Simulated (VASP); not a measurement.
# Na (Im-3m) in VASP: a series of runs, part 3 of 3

VASP 6.6.1. The steps go on from the part before.

**7. Relaxation of cell and atoms, LDA, target pressure 1e-06 GPa, at which the enthalpy is minimised**

This run uses another cell than the first one, of 13.35 Å³/atom.

Input file INCAR:

```
ALGO = Normal
EDIFF = 1E-7
EDIFFG = -0.004
ENCUT = 500
GGA_COMPAT = False
IBRION = 2
ISIF = 3
ISMEAR = 0
LASPH = True
LCHARG = False
LREAL = False
LWAVE = False
NELM = 120
NELMIN = 4
NSW = 70
PREC = Accurate
PSTRESS = 9.999999999999999e-06
SIGMA = 0.1
```

Input file KPOINTS:

```
k-points
0
Gamma
  22 22 22
```

Input file POSCAR:

```
Na
1.0
   -1.4942420011      1.4942420011      1.4942420011
    1.4942420011     -1.4942420011      1.4942420011
    1.4942420011      1.4942420011     -1.4942420011
Na
1
Direct
    0.0000000000      0.0000000000      0.0000000000
```

Potentials or basis: VASP PAW LDA potentials, release 64 (Na_pv).

On the command line:

```sh
> cat potpaw_LDA.64/Na_pv/POTCAR > POTCAR
> mpirun -np 1 vasp_std > vasp.out
```

OUTCAR:

```text
EDIFF = 1E-7
   EDIFFG = -0.004
   ENCUT = 500
   IBRION = 2
   ISIF = 3
   ISMEAR = 0
   LASPH = True
   LREAL = False
   NELM = 120
   NELMIN = 4
   NSW = 70
   PREC = Accurate
   PSTRESS = 9.999999999999999e-06

 ion  position               nearest neighbor table
   1  0.000  0.000  0.000-

  LATTYP: Found a body centered cubic cell.
 ALAT       =     2.9884840022

  Lattice vectors:

 A1 = (  -1.4942420011,   1.4942420011,   1.4942420011)
 A2 = (   1.4942420011,  -1.4942420011,   1.4942420011)
 A3 = (   1.4942420011,   1.4942420011,  -1.4942420011)

Analysis of symmetry for initial positions (statically):
=====================================================================
 Subroutine PRICEL returns:
 Original cell was already a primitive cell.

 Routine SETGRP: Setting up the symmetry group for a
 body centered cubic supercell.

 Subroutine GETGRP returns: Found 48 space group operations
 (whereof 48 operations were pure point group operations)
 out of a pool of 48 trial point group operations.

The static configuration has the point symmetry O_h .

Analysis of symmetry for dynamics (positions and initial velocities):
=====================================================================
 Subroutine PRICEL returns:
 Original cell was already a primitive cell.

 Routine SETGRP: Setting up the symmetry group for a
 body centered cubic supercell.

 Subroutine GETGRP returns: Found 48 space group operations
 (whereof 48 operations were pure point group operations)
 out of a pool of 48 trial point group operations.

The dynamic configuration has the point symmetry O_h .

 Subroutine INISYM returns: Found 48 space group operations
 (whereof 48 operations are pure point group operations),
 and found     1 'primitive' translations

----------------------------------------------------------------------------------------

                                     Primitive cell

  volume of cell :      13.3451

  direct lattice vectors                    reciprocal lattice vectors
    -1.494242001  1.494242001  1.494242001     0.000000000  0.334617819  0.334617819
     1.494242001 -1.494242001  1.494242001     0.334617819  0.000000000  0.334617819
     1.494242001  1.494242001 -1.494242001     0.334617819  0.334617819  0.000000000

  length of vectors
     2.588103065  2.588103065  2.588103065     0.473221058  0.473221058  0.473221058

  position of ions in fractional coordinates (direct lattice)
     0.000000000  0.000000000  0.000000000

  ion indices of the primitive-cell ions
   primitive index   ion index
                 1           1

----------------------------------------------------------------------------------------

 KPOINTS: k-points

Automatic generation of k-mesh.
 Grid dimensions read from file:
 generate k-points for:   22   22   22

 Generating k-lattice:

  Cartesian coordinates                     Fractional coordinates (reciprocal lattice)
     0.000000000  0.015209901  0.015209901     0.045454545  0.000000000  0.000000000
     0.015209901  0.000000000  0.015209901     0.000000000  0.045454545  0.000000000
     0.015209901  0.015209901  0.000000000     0.000000000  0.000000000  0.045454545

  Length of vectors
     0.021510048  0.021510048  0.021510048

  Shift w.r.t. Gamma in fractional coordinates (k-lattice)
     0.000000000  0.000000000  0.000000000

 Subroutine IBZKPT returns following result:
 ===========================================

 Found    328 irreducible k-points:

 Following reciprocal coordinates:
            Coordinates               Weight
  0.000000  0.000000  0.000000      1.000000
  0.045455  0.000000  0.000000     12.000000
  0.090909  0.000000  0.000000     12.000000
  0.136364  0.000000  0.000000     12.000000
  0.181818  0.000000  0.000000     12.000000
  0.227273  0.000000  0.000000     12.000000
[... 16 lines left out ...]
  0.090909  0.090909  0.000000     24.000000
  0.136364  0.090909 -0.000000     48.000000
 [... further k-points ...]
   k-points           NKPTS =    328   k-points in BZ     NKDIM =    328   number of bands    NBANDS=      7
   number of dos      NEDOS =    301   number of ions     NIONS =      1
   total plane-waves  NPLWV =   8000
   dimension x,y,z NGX =    20 NGY =   20 NGZ =   20
   dimension x,y,z NGXF=    40 NGYF=   40 NGZF=   40
   ions per type =               1
   NGX,Y,Z   is equivalent  to a cutoff of  12.85, 12.85, 12.85 a.u.
   NGXF,Y,Z  is equivalent  to a cutoff of  25.69, 25.69, 25.69 a.u.
 SYSTEM =  unknown system
   PREC   = accura    normal or accurate (medium, high low for compatibility)
   ISTART =      0    job   : 0-new  1-cont  2-samecut
   ICHARG =      2    charge: 1-file 2-atom 10-const
   ISPIN  =      1    spin polarized calculation?
   LNONCOLLINEAR =      F non collinear calculations
   LSORBIT =      F    spin-orbit coupling
   LASPH  =      T    aspherical Exc in radial PAW
   ENCUT  =  500.0 eV  36.75 Ry    6.06 a.u.   4.72  4.72  4.72*2*pi/ulx,y,z
   NELM   =    120;   NELMIN=  4; NELMDL= -5     # of ELM steps
   EDIFF  = 0.1E-06   stopping-criterion for ELM
   LREAL  =      F    real-space projection
   EDIFFG = -.4E-02   stopping-criterion for IOM
   NSW    =     70    number of steps for IOM
   IBRION =      2    ionic relax: 0-MD 1-quasi-New 2-CG
   NFREE  =      1    steps in history (QN), initial steepest desc. (CG)
   ISIF   =      3    stress and relaxation
   ISYM   =      2    0-nonsym 1-usesym 2-fastsym
   POTIM  = 0.5000    time-step for ionic-motion
   TEBEG  =    0.0;   TEEND  =   0.0 temperature during run
   PSTRESS=    0.0 pullay stress
   NELECT =       7.0000    total number of electrons
   NUPDOWN=      -1.0000    fix difference up-down
   EMIN   =  10.00;   EMAX   =-10.00  energy-range for DOS
   EFERMI =   0.00;   METHOD = LEGACY
   ISMEAR =     0;   SIGMA  =   0.10  broadening in eV -4-tet -1-fermi 0-gaus
   EFERMI_NEDOS =   21; number of points for ismear=-14 and -15
   IALGO  =     38    algorithm
   IMIX   =      4    mixing-type and parameters
     AMIX     =   0.40;   BMIX     =  1.00
     AMIX_MAG =   1.60;   BMIX_MAG =  1.00
  volume/ion in A,a.u.               =      13.35        90.06
  Fermi-wavevector in a.u.,A,eV,Ry     =   1.320282  2.494970 23.716908  1.743144
  Thomas-Fermi vector in A             =   2.450119
   LORBIT       =      0    0 simple, 1 ext, 2 COOP (PROOUT), +10 PAW based schemes
   GGA     = CA    functional components
   LHFCALC =     F    Hartree Fock is set to
   AEXX    =    0.0000 exact exchange contribution
   IVDW    =     0    specifies the selected vdW correction
   LEPSILON=     F    determine dielectric tensor
   LRPA    =     F    only Hartree local field effects (RPA)
 conjugate gradient relaxation of ions
 non-spin polarized calculation
 Gauss-broadening in eV      SIGMA  =   0.10
  energy-cutoff  :      500.00
  volume of cell :       13.35
 maximum number of plane-waves:       370
   NGX =  9   NGY =  9   NGZ =  9

--------------------------------------- Ionic step        1  -------------------------------------------

 number of electron       6.9999993 magnetization

 Free energy of the ion-electron system (eV)
  ---------------------------------------------------
  ext. energy  EPLUGINS =         0.00000000
  ---------------------------------------------------
  free energy    TOTEN  =        -0.05177629 eV

  energy without entropy =       -0.05051309  energy(sigma->0) =       -0.05114469

 E-fermi :   5.5978     XC(G=0): -10.4394

 val. band max:        5.5865313634   @ k =  -0.3636   0.4091   0.1818
 cond. band min:       5.6160441533   @ k =   0.3182   0.1818   0.0000
 fundamental gap:      0.0295127900
 Fermi energy:         5.5978265307

 k-point     1 :       0.0000    0.0000    0.0000
  band No.  band energies     occupation
      1     -19.8012      2.00000
      2     -19.8012      2.00000
      3     -19.8012      2.00000
      4      -0.6684      2.00000
      5      24.9938      0.00000
      6      24.9938      0.00000
      7      24.9938      0.00000
[... 523 lines left out ...]
  enthalpy is  TOTEN    =        -1.4304584167 eV   P V=        0.0000001990

--------------------------------------- Ionic step        9  -------------------------------------------

 number of electron       7.0000002 magnetization

 Free energy of the ion-electron system (eV)
  ---------------------------------------------------
  ext. energy  EPLUGINS =         0.00000000
  ---------------------------------------------------
  free energy    TOTEN  =        -1.43050425 eV

  energy without entropy =       -1.42859242  energy(sigma->0) =       -1.42954833

 E-fermi :   0.6342     XC(G=0):  -7.1800

 val. band max:        0.6339427048   @ k =   0.3182   0.1818   0.0000
 cond. band min:       0.6363511533   @ k =  -0.3636   0.4091   0.1818
 fundamental gap:      0.0024084484
 Fermi energy:         0.6342228238

 k-point     1 :       0.0000    0.0000    0.0000
  band No.  band energies     occupation
      1     -24.1996      2.00000
      2     -24.1996      2.00000
      3     -24.1996      2.00000
      4      -2.9959      2.00000
      5      13.2939      0.00000
      6      13.2939      0.00000
      7      13.2939      0.00000
[... 258 lines left out ...]
  FREE ENERGIE OF THE ION-ELECTRON SYSTEM (eV)
  ---------------------------------------------------
  free  energy   TOTEN  =        -1.4305042467 eV

  energy  without entropy=       -1.4285924195  energy(sigma->0) =       -1.42954833

  enthalpy is  TOTEN    =        -1.4305040486 eV   P V=        0.0000001980

 reached required accuracy - stopping structural energy minimisation
```

OSZICAR:

```text
N       E                     dE             d eps       ncg     rms          rms(c)
DAV:   1     0.166040423465E+02    0.16604E+02   -0.43713E+03  4592   0.113E+03
DAV:   2     0.548089404180E-01   -0.16549E+02   -0.16539E+02  5215   0.131E+02
DAV:   3    -0.775846854236E-01   -0.13239E+00   -0.13239E+00  5362   0.163E+01
DAV:   4    -0.781203809648E-01   -0.53570E-03   -0.53570E-03  6027   0.936E-01
[... 78 lines left out ...]
DAV:   2    -0.143073885056E+01    0.62600E-03   -0.69361E-04  4620   0.537E-01    0.962E-02
DAV:   3    -0.143051887539E+01    0.21998E-03   -0.32714E-04  4690   0.351E-01    0.904E-03
DAV:   4    -0.143050459652E+01    0.14279E-04   -0.12588E-05  4662   0.782E-02    0.101E-03
DAV:   5    -0.143050431057E+01    0.28595E-06   -0.13810E-07  2905   0.827E-03    0.447E-04
DAV:   6    -0.143050424665E+01    0.63922E-07   -0.60228E-08  2338   0.561E-03
   9 F= -.14305040E+01 E0= -.14295481E+01  d E =-.245368E-03
```

Wall time 1.9 min (1 thread of Intel Xeon 8481C, shared host); peak memory 0.13 GiB.

Results:

| Property | Result |
| --- | --- |
| Free energy | -1.4305 eV |
| Relaxed volume | 31.73 Å³/atom |
| Relaxed cell | a = 3.454 Å, b = 3.454 Å, c = 3.454 Å, α = 109.47°, β = 109.47°, γ = 109.47° |
| Space group after relaxing (to 0.1 Å) | Im-3m (No. 229) |
| Energy change on relaxing (the run minimises the enthalpy) | -1378.7 meV/atom |
| Ionic steps | 9 |
| Pressure after relaxing | 0.0 GPa |
| Band gap on the k mesh | zero (an odd number of electrons rules out a gap without spin polarisation) |

Step by step:
```csv
step,energy change (eV),largest force (eV/Å),pressure (GPa),volume (Å³)
1,0.0000,0.0000,48.20,13.35
2,-1.2127,0.0000,7.03,22.70
3,-1.3302,0.0000,3.17,26.54
4,-1.3548,0.0000,-2.08,35.47
5,-1.3780,0.0000,0.34,31.09
6,-1.3787,0.0000,0.06,31.62
7,-1.3785,0.0000,-0.20,32.10
8,-1.3787,0.0000,-0.09,31.88
9,-1.3787,0.0000,-0.01,31.73
```

Final structure:
```
Na
1.0
    -1.99438    1.99438    1.99438
     1.99438   -1.99438    1.99438
     1.99438    1.99438   -1.99438
Na
1
Direct
  0.00000 0.00000 0.00000
```

Caveat: the cell is relaxed towards a set pressure, so the run minimises the enthalpy, not the energy; the volume moved by over 15 % at a fixed basis, so the end points are rough.

**8. The runs side by side**

```tsv
task	cell	gap on the mesh (eV)	pressure (GPa)
relaxation of cell and atoms	relaxed to 300 GPa from a = 2.195 Å, angles 109.5°, 1 atom	none	300.0
relaxation of cell and atoms	relaxed to 48 GPa from a = 2.588 Å, angles 109.5°, 1 atom	none	48.0
single point	a = 3.509 Å, angles 109.5°, 1 atom	none	0.0
relaxation of cell and atoms	relaxed to 120 GPa from a = 2.195 Å, angles 109.5°, 1 atom	none	120.0
relaxation of cell and atoms	relaxed to 200 GPa from a = 2.195 Å, angles 109.5°, 1 atom	none	200.0
relaxation of cell and atoms	relaxed to 1e-06 GPa from a = 2.588 Å, angles 109.5°, 1 atom	none	0.0
```

Alike in all rows: level LDA; potentials or basis VASP PAW LDA potentials, release 64 (Na_pv); no spin polarisation; k mesh 22 × 22 × 22; cutoff (eV) 500; smearing gaussian 0.1 eV.

Caveats: the cell is relaxed towards a set pressure, so the run minimises the enthalpy, not the energy (at least some runs); the volume moved by over 15 % at a fixed basis, so the end points are rough (at least some runs); atoms lie so close that the PAW spheres overlap strongly, which falsifies energies and pressures (at least some runs).

Absolute energies hang on the potentials; compare differences alone.

The gap in the log of VASP goes by the Fermi energy; the results here count the filled bands.